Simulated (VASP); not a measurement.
# Si4N in VASP: single point with PBE

Aim: the single point of Si4N with PBE.

All numbers are computed with VASP 6.6.1; they aren't measurements. Logs are shortened: lines on timing, memory, paths and dates and some standing lists are left out, and cuts for length are marked.

**1. The cell of the first run**

The typed cell holds 10 atoms: a = 5.194 Å, b = 7.575 Å, c = 4.169 Å, α = 90.00°, β = 90.00°, γ = 90.00°.

The cell was generated, and may not be a known phase.

**2. Single point, PBE**

File INCAR:

```
SYSTEM = Si4N
PREC     = Accurate       ! precision mode
ENCUT    = 600            ! plane-wave cutoff, eV
EDIFF    = 1E-6           ! SCF threshold, eV
ISMEAR   = 0              ! smearing method
SIGMA    = 0.2            ! smearing width, eV
LREAL    = .False.        ! projectors in reciprocal space
LASPH    = .True.         ! aspherical terms in the spheres
NELM     = 120            ! most SCF steps
ALGO     = Normal         ! electronic algorithm
ISIF     = 2              ! what is computed and relaxed
LWAVE    = .False.        ! write WAVECAR
LCHARG   = .False.        ! write CHGCAR
GGA      = PE             ! functional
NBANDS   = 32             ! bands
GGA_COMPAT= .False.
```

File KPOINTS:

```
regular mesh
0
Gamma
  3 3 5
  0 0 0
```

File POSCAR:

```
Si4N
1.0
    5.1938938404      0.0000000000      0.0000000000
    0.0000000000      7.5748958199      0.0000000000
    0.0000000000      0.0000000000      4.1691528589
Si N
8 2
Direct
    0.7480286652      0.3443250563     -0.0065220500
    0.2519713348      0.6556749437     -0.0065220500
    0.2519713348      0.3443250563     -0.0065220500
    0.7480286652      0.6556749437     -0.0065220500
    0.7469755375      0.1706985187      0.4934824476
    0.2530244625      0.8293014813      0.4934824476
    0.2530244625      0.1706985187      0.4934824476
    0.7469755375      0.8293014813      0.4934824476
    0.8865922857      0.0000000000     -0.0066117850
    0.1134077143      0.0000000000     -0.0066117850
```

Potentials or basis: VASP PAW PBE potentials, release 64 (Si, N).

Command:

```console
> cat potpaw_PBE.64/Si/POTCAR potpaw_PBE.64/N/POTCAR > POTCAR
> mpirun -np 1 vasp_std > vasp.out
```

OUTCAR:

```text
SYSTEM = Si4N
   PREC = Accurate
   ENCUT = 600
   EDIFF = 1E-6
   ISMEAR = 0
   LREAL = .False.
   LASPH = .True.
   NELM = 120
   ISIF = 2
   GGA = PE

 ion  position               nearest neighbor table
   1  0.748  0.344  0.993-   4 2.36   5 2.46   5 2.46   3 2.58   3 2.62
   2  0.252  0.656  0.993-   3 2.36   6 2.46   6 2.46   4 2.58   4 2.62
   3  0.252  0.344  0.993-   2 2.36   7 2.46   7 2.46   1 2.58   1 2.62
   4  0.748  0.656  0.993-   1 2.36   8 2.46   8 2.46   2 2.58   2 2.62
   5  0.747  0.171  0.493-   1 2.46   1 2.46   7 2.57   8 2.59   7 2.63
   6  0.253  0.829  0.493-   2 2.46   2 2.46   8 2.57   7 2.59   8 2.63
   7  0.253  0.171  0.493-   3 2.46   3 2.46   5 2.57   6 2.59   5 2.63
   8  0.747  0.829  0.493-   4 2.46   4 2.46   6 2.57   5 2.59   6 2.63
   9  0.887  0.000  0.993-  10 1.18
  10  0.113  0.000  0.993-   9 1.18

  LATTYP: Found a simple orthorhombic cell.
 ALAT       =     4.1691528589
 B/A-ratio  =     1.2457911754
 C/A-ratio  =     1.8168908832

  Lattice vectors:

 A1 = (   0.0000000000,   0.0000000000,   4.1691528589)
 A2 = (   5.1938938404,   0.0000000000,   0.0000000000)
 A3 = (   0.0000000000,   7.5748958199,   0.0000000000)

Analysis of symmetry for initial positions (statically):
=====================================================================
 Subroutine PRICEL returns:
 Original cell was already a primitive cell.

 Routine SETGRP: Setting up the symmetry group for a
 simple orthorhombic supercell.

 Subroutine GETGRP returns: Found  4 space group operations
 (whereof  4 operations were pure point group operations)
 out of a pool of  8 trial point group operations.

The static configuration has the point symmetry C_2v.

Analysis of symmetry for dynamics (positions and initial velocities):
=====================================================================
 Subroutine PRICEL returns:
 Original cell was already a primitive cell.

 Routine SETGRP: Setting up the symmetry group for a
 simple orthorhombic supercell.

 Subroutine GETGRP returns: Found  4 space group operations
 (whereof  4 operations were pure point group operations)
 out of a pool of  8 trial point group operations.

The dynamic configuration has the point symmetry C_2v.

[... 105 lines left out ...]
   IBRION =     -1    ionic relax: 0-MD 1-quasi-New 2-CG
   NFREE  =      0    steps in history (QN), initial steepest desc. (CG)
   ISIF   =      2    stress and relaxation
   ISYM   =      2    0-nonsym 1-usesym 2-fastsym
   POTIM  = 0.5000    time-step for ionic-motion
   TEBEG  =    0.0;   TEEND  =   0.0 temperature during run
   PSTRESS=    0.0 pullay stress
   NELECT =      42.0000    total number of electrons
   NUPDOWN=      -1.0000    fix difference up-down
   EMIN   =  10.00;   EMAX   =-10.00  energy-range for DOS
   EFERMI =   0.00;   METHOD = LEGACY
   ISMEAR =     0;   SIGMA  =   0.20  broadening in eV -4-tet -1-fermi 0-gaus
   EFERMI_NEDOS =   21; number of points for ismear=-14 and -15
   IALGO  =     38    algorithm
   IMIX   =      4    mixing-type and parameters
     AMIX     =   0.40;   BMIX     =  1.00
     AMIX_MAG =   1.60;   BMIX_MAG =  1.00
  volume/ion in A,a.u.               =      16.40       110.69
  Fermi-wavevector in a.u.,A,eV,Ry     =   1.039566  1.964495 14.703782  1.080698
  Thomas-Fermi vector in A             =   2.174102
   LORBIT       =      0    0 simple, 1 ext, 2 COOP (PROOUT), +10 PAW based schemes
   GGA     = PE    functional components
   LHFCALC =     F    Hartree Fock is set to
   AEXX    =    0.0000 exact exchange contribution
   IVDW    =     0    specifies the selected vdW correction
   LEPSILON=     F    determine dielectric tensor
   LRPA    =     F    only Hartree local field effects (RPA)
 non-spin polarized calculation
 Gauss-broadening in eV      SIGMA  =   0.20
  energy-cutoff  :      600.00
  volume of cell :      164.03
 maximum number of plane-waves:      5500
 NGX is ok and might be reduce to    42

 number of electron      41.9999999 magnetization

 Free energy of the ion-electron system (eV)
  ---------------------------------------------------
  ext. energy  EPLUGINS =         0.00000000
  ---------------------------------------------------
  free energy    TOTEN  =       -55.07713946 eV

  energy without entropy =      -55.01013146  energy(sigma->0) =      -55.04363546

 E-fermi :   6.4849     XC(G=0): -10.0132

 val. band max:        6.4465569316   @ k =   0.0000   0.0000   0.0000
 cond. band min:       6.5258748789   @ k =   0.3333   0.3333   0.2000
 fundamental gap:      0.0793179472
 Fermi energy:         6.4848663392

 k-point     1 :       0.0000    0.0000    0.0000
  band No.  band energies     occupation
      1     -15.9992      2.00000
      2      -5.4769      2.00000
      3      -4.4198      2.00000
      4      -4.2767      2.00000
      5      -2.4832      2.00000
      6      -1.0711      2.00000
[... 409 lines left out ...]
     31      11.8233      0.00000
     32      12.3127      0.00000

------------------------ aborting loop because EDIFF is reached ----------------------------------------

  FORCE on cell =-STRESS in cart. coord.  units (eV):
  Direction    XX          YY          ZZ          XY          YZ          ZX
  --------------------------------------------------------------------------------------
  -------------------------------------------------------------------------------------
  Total        0.8417342     -0.1261503     -0.1166251      0.0000000      0.0000000      0.0000000
  in kB        8.2218210     -1.2322004     -1.1391613      0.0000000      0.0000000      0.0000000
  external PRESSURE =       1.9501531 kB  Pullay stress =       0.0000000 kB

 VOLUME and BASIS-vectors are now :
 -----------------------------------------------------------------------------
  energy-cutoff  :      600.00
  volume of cell :      164.03
      direct lattice vectors                 reciprocal lattice vectors
     5.193893840  0.000000000  0.000000000     0.192533777  0.000000000  0.000000000
     0.000000000  7.574895820  0.000000000     0.000000000  0.132015017  0.000000000
     0.000000000  0.000000000  4.169152859     0.000000000  0.000000000  0.239856881

 POSITION                                       TOTAL-FORCE (eV/Angst)
 -----------------------------------------------------------------------------------
      3.88518      2.60823      4.14196        -0.013313      0.006451     -0.000053
      1.30871      4.96667      4.14196         0.013313     -0.006451     -0.000053
      1.30871      2.60823      4.14196         0.013313      0.006451     -0.000053
      3.88518      4.96667      4.14196        -0.013313     -0.006451     -0.000053
      3.87971      1.29302      2.05740         0.001297     -0.016126     -0.000437
      1.31418      6.28187      2.05740        -0.001297      0.016126     -0.000437
      1.31418      1.29302      2.05740        -0.001297     -0.016126     -0.000437
      3.87971      6.28187      2.05740         0.001297      0.016126     -0.000437
      4.60487      0.00000      4.14159        -0.581786      0.000000      0.000980
      0.58903      0.00000      4.14159         0.581786      0.000000      0.000980
 -----------------------------------------------------------------------------------
    total drift:                               -0.000000     -0.000000      0.000022

  FREE ENERGIE OF THE ION-ELECTRON SYSTEM (eV)
  ---------------------------------------------------
  free  energy   TOTEN  =       -55.0771394582 eV

  energy  without entropy=      -55.0101314622  energy(sigma->0) =      -55.04363546
```

OSZICAR:

```text
N       E                     dE             d eps       ncg     rms          rms(c)
DAV:   1     0.119122415913E+03    0.11912E+03   -0.18469E+04   768   0.125E+03
DAV:   2    -0.442870433707E+02   -0.16341E+03   -0.15567E+03   952   0.190E+02
DAV:   3    -0.557927628208E+02   -0.11506E+02   -0.11207E+02  1024   0.491E+01
DAV:   4    -0.560106278826E+02   -0.21787E+00   -0.21700E+00   960   0.730E+00
DAV:   5    -0.560145794917E+02   -0.39516E-02   -0.39508E-02  1040   0.950E-01    0.105E+01
DAV:   6    -0.552005469671E+02    0.81403E+00   -0.34528E+00  1056   0.113E+01    0.639E+00
DAV:   7    -0.551007402493E+02    0.99807E-01   -0.96606E-01  1000   0.555E+00    0.312E+00
DAV:   8    -0.550783028685E+02    0.22437E-01   -0.17229E-01  1048   0.202E+00    0.670E-01
DAV:   9    -0.550751442641E+02    0.31586E-02   -0.20121E-02  1040   0.101E+00    0.204E-01
DAV:  10    -0.550768386063E+02   -0.16943E-02   -0.77163E-03  1024   0.394E-01    0.152E-01
DAV:  11    -0.550770973744E+02   -0.25877E-03   -0.98978E-04  1016   0.203E-01    0.339E-02
DAV:  12    -0.550771245450E+02   -0.27171E-04   -0.18609E-04   976   0.753E-02    0.224E-02
DAV:  13    -0.550771376479E+02   -0.13103E-04   -0.36562E-05   976   0.302E-02    0.636E-03
DAV:  14    -0.550771389879E+02   -0.13400E-05   -0.49581E-06  1000   0.139E-02    0.244E-03
DAV:  15    -0.550771394582E+02   -0.47031E-06   -0.60437E-07   608   0.440E-03
   1 F= -.55077139E+02 E0= -.55043635E+02  d E =-.670080E-01
```

stdout:

```text
POSCAR found type information on POSCAR SiN
 POSCAR found :  2 types and      10 ions
 scaLAPACK will be used
 LDA part: xc-table for (Slater+PW92), standard interpolation
 POSCAR, INCAR and KPOINTS ok, starting setup
 FFT: planning ... GRIDC
 FFT: planning ... GRID_SOFT
 FFT: planning ... GRID
 WAVECAR not read
 entering main loop
```

Run time: 79 s. Hardware: 1 thread of Intel Xeon 8481C, shared host; peak memory 0.31 GiB.

What came out:

* Free energy: -55.0771 eV
* Pressure: 0.2 GPa
* Largest force: 0.582 eV/Å
* Band gap on the k mesh: zero (bands 21 and 22 overlap by 1.32 eV)

Forces in eV/Å, atoms in the order of the input:
```
Si  -0.013  0.006  0.000
Si   0.013 -0.006  0.000
Si   0.013  0.006  0.000
Si  -0.013 -0.006  0.000
Si   0.001 -0.016  0.000
Si  -0.001  0.016  0.000
Si  -0.001 -0.016  0.000
Si   0.001  0.016  0.000
N   -0.582  0.000  0.001
N    0.582  0.000  0.001
```

Stress tensor (GPa, compression positive):
```
 0.82  0.00  0.00
 0.00 -0.12  0.00
 0.00  0.00 -0.11
```

Levels at points of the mesh, in eV from the Fermi level:
```tsv
k point	band 18	band 19	band 20	band 21	band 22	band 23	band 24	band 25
(0.00, 0.00, 0.00)	-2.58	-1.57	-0.04	0.07	0.29	0.60	0.91	1.43
```

Caveat: the k points lie up to 0.40 Å⁻¹ apart, too coarse for converged energies and pressures of a metal; the standard files for N, O and F lose accuracy on very short bonds.

The gap in the log of VASP goes by the Fermi energy; the results here count the filled bands.